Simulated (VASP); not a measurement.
Runs of VASP 6.6.1 on Al2O3. The structure is that of space group R3m (No. 160), or close to it. The cells are those of the table. 

```tsv
cell	gap on the mesh (eV)	pressure (GPa)	largest force (eV/Å)
a = 5.918 Å, angles 29.7°, 5 atoms	(b)	-4.0	0.16
a = 6.129 Å, angles 28.1°, 5 atoms	(c)	-2.3	0.12
a = 5.969 Å, angles 29.3°, 5 atoms	(a)	-3.8	0.08
a = 6.021 Å, angles 28.9°, 5 atoms	4.22	-3.4	0.02
```

Alike in all rows: task single point; level LDA; potentials or basis VASP PAW LDA potentials, release 64 (Al, O); no spin polarisation; k mesh 8 × 8 × 8; cutoff (eV) 600; smearing fermi-dirac 0.05 eV.

Q: Fill in the values left out.

A: (a) 4.16; (b) 4.11; (c) 4.33.

Caveats: the cell stands under tension (at least some runs); the stress differs along the axes, from -7 to 2 GPa (at least some runs); the stress differs along the axes, from -11 to 2 GPa (at least some runs).

A k mesh can miss the band edges.

Time and hardware: 4 timed runs behind this (LDA single point; inputs of 5 atoms) took 95 s to 3.2 min of wall time each, on one MPI rank of Intel Xeon (Emerald Rapids) or Intel Xeon 8481C. Launch command: `mpirun -np 1 vasp_std > vasp.out`. The hosts were shared with other jobs.
